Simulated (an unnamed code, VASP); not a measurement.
## Two plane-wave programs on InAs

```
CELL_PARAMETERS angstrom
0.00000 3.05459 3.00694
3.05459 0.00000 3.00694
3.05459 3.05459 0.00000
ATOMIC_POSITIONS crystal
In 0.00000 0.00000 0.00000
As 0.25000 0.25000 0.25000
```

Change from the starting cell: uniaxial_z strain -1.6%.

Alike in both runs: task single point; functional r2SCAN; k mesh 8 × 8 × 8; occupations fermi-dirac, width 0.02 eV; no spin polarisation.

|  | VASP | unnamed code |
| --- | --- | --- |
| version | VASP 6.6.1 | unnamed code |
| potentials or method | VASP PAW PBE potentials, release 64 (In_d, As) | plane waves, PAW |
| plane-wave cutoff (eV) | 550 | 500 |
| valence electrons in the cell | 18 | 28 |

```tsv
	VASP	unnamed code	unnamed code less VASP
pressure (GPa)	0.9	0.9	0.00
traceless stress, the component that is largest in VASP (GPa)	0.38	0.38	-0.001
```

VASP's potentials were made for PBE, not for r2SCAN. VASP's potentials hold 18 valence electrons a cell and the unnamed code's 28, so a difference there can come from the potentials and not from the codes.
